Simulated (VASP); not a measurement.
NiH3, 8 atoms in the cell. Symmetry: P6_3/mmc, No. 194, hexagonal system. The conventional cell has a = 5.089 Å, b = 5.089 Å, c = 2.332 Å, α = 90.00°, β = 90.00°, γ = 120.00°. Within 2.2 Å of Ni (site symmetry -6m2) lie 6 H at 1.62 Å. H (site symmetry mm2) has 2 Ni at 1.62 Å and 6 H at 1.95 to 2.16 Å within 2.2 Å. 

| Item | Value |
| --- | --- |
| Program | VASP 6.6.1 |
| Task | single point |
| Functional | PBEsol |
| Potentials or basis | VASP PAW PBE potentials, release 64 (Ni_sv_GW, H) |
| Cutoff | 690 eV |
| k mesh | 6 × 6 × 10 |
| Occupations | fermi-dirac, width 0.02 eV |
| Spin | collinear spin, ferromagnetic start |
| Starting moments | [1.5, 1.5, 0.0, 0.0, 0.0, 0.0, 0.0, 0.0] μB |
| Dipole correction | no |
| Further INCAR settings | ALGO = Normal; EDIFF = 1e-06; NBANDS = 35 |

Potentials or basis: VASP PAW PBE potentials, release 64 (Ni_sv_GW, H).

Launch:

```console
$ cat potpaw_PBE.64/Ni_sv_GW/POTCAR potpaw_PBE.64/H/POTCAR > POTCAR
$ mpirun -np 1 vasp_std > vasp.out
```

Hardware: 1 thread of Intel(R) Xeon(R) Platinum 8259CL CPU @ 2.50GHz (Skylake/Cascade Lake), with other jobs on the host.

Task: Estimate the wall time of this run.

Result: Wall time 7.3 min on 1 thread of Intel(R) Xeon(R) Platinum 8259CL CPU @ 2.50GHz (Skylake/Cascade Lake), on a shared host, peak memory 0.36 GiB. Counts: scf iterations 16, k points 42.
